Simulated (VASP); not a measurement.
Write the native input for VASP 6.6.1 that does the following.

- Task: single point
- Functional: PBE
- Potentials or basis: VASP PAW PBE potentials, release 64 (Ba_sv, S)
- Cutoff: 500 eV
- k mesh: 8 × 8 × 8
- Occupations: gaussian, width 0.01 eV
- Spin: no spin polarisation
- Dipole correction: no
- Further INCAR settings: ALGO = Normal; EDIFF = 1e-06; NBANDS = 15

The structure of BaS lies in POSCAR:

```
BaS
1.0
    0.0000000000      3.2142589747      3.2142589747
    3.2142589747      0.0000000000      3.2142589747
    3.2142589747      3.2142589747      0.0000000000
Ba S
1 1
Direct
    0.0000000000      0.0000000000      0.0000000000
    0.5000000000      0.5000000000      0.5000000000
```

These files were run (other wordings do the same):

INCAR

```
SYSTEM = BaS
PREC     = Accurate       ! precision mode
ENCUT    = 500            ! plane-wave cutoff, eV
EDIFF    = 1E-6           ! SCF threshold, eV
ISMEAR   = 0              ! smearing method
SIGMA    = 0.01           ! smearing width, eV
LREAL    = .FALSE.        ! projectors in reciprocal space
LASPH    = .TRUE.         ! aspherical terms in the spheres
NELM     = 120            ! most SCF steps
ALGO     = Normal         ! electronic algorithm
ISIF     = 2              ! what is computed and relaxed
LWAVE    = .FALSE.        ! write WAVECAR
LCHARG   = .FALSE.        ! write CHGCAR
GGA      = PE             ! functional
NBANDS   = 15             ! bands
GGA_COMPAT= .FALSE.
```

KPOINTS

```
regular mesh
0
G
  8 8 8
  0 0 0
```

Potentials or basis: VASP PAW PBE potentials, release 64 (Ba_sv, S).

Command:

```sh
$ cat potpaw_PBE.64/Ba_sv/POTCAR potpaw_PBE.64/S/POTCAR > POTCAR
$ mpirun -np 1 vasp_std > vasp.out
```

It gave:

| Property | Result |
| --- | --- |
| Pressure | 0.5 GPa |
| Band gap on the k mesh | 2.14 eV (least direct gap 2.29 eV) |

Caveat: spin-orbit coupling is left out, which moves the levels of the heavy elements.

Wall time 33 s on 1 thread of Intel(R) Xeon(R) Platinum 8259CL CPU @ 2.50GHz (Skylake/Cascade Lake) (shared host), peak memory 0.21 GiB.
